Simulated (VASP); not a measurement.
Wanted: the native input for a VASP 6.6.1 run.

| Quantity | Value |
| --- | --- |
| Task | single point |
| Functional | PBE |
| Potentials or basis | VASP PAW PBE potentials, release 64 (Mn_sv, O) |
| Cutoff | 700 eV |
| k mesh | 14 × 14 × 14 |
| Occupations | gaussian, width 0.05 eV |
| Spin | no spin polarisation |
| Dipole correction | no |
| Further INCAR settings | ALGO = Normal; EDIFF = 1e-06; NBANDS = 18 |

The structure of MnO lies in POSCAR:

```
MnO
1.0
    1.5616745271      0.9016332100      2.0746116320
   -1.5616745271      0.9016332100      2.0746116320
    0.0000000000     -1.8032664159      2.0746116338
Mn O
1 1
Direct
    1.0000000000      0.0000000000      0.0000000000
    0.5000000000      0.5000000000      0.5000000000
```

The input as run:

INCAR

```
SYSTEM = MnO
PREC = Accurate ; ENCUT = 700
EDIFF = 1E-6 ; ISMEAR = 0
SIGMA = 0.05 ; LREAL = .FALSE.
LASPH = .TRUE. ; NELM = 120
ALGO = Normal ; ISIF = 2
LWAVE = .FALSE. ; LCHARG = .FALSE.
GGA = PE ; NBANDS = 18
GGA_COMPAT = .FALSE.
```

KPOINTS

```
regular mesh
0
G
  14 14 14
  0 0 0
```

Potentials or basis: VASP PAW PBE potentials, release 64 (Mn_sv, O).

Command:

```sh
$ cat potpaw_PBE.64/Mn_sv/POTCAR potpaw_PBE.64/O/POTCAR > POTCAR
$ mpirun -np 1 vasp_std > vasp.out
```

Results of the run:

```json
{"Pressure": "-9.9 GPa", "Band gap on the k mesh": "zero (an odd number of electrons rules out a gap without spin polarisation)"}
```

Caveat: the cell stands under tension; an odd number of electrons without spin polarisation forces a metal; a magnetic or distorted state may lie lower; the run has no spin polarisation; semilocal functionals often make such compounds metallic where correlation or magnetic order opens a gap, which also shifts bond lengths.

Run time: 50 s on 1 thread of Intel(R) Xeon(R) Platinum 8488C (Sapphire Rapids), with other jobs on the host, peak memory 0.24 GiB.
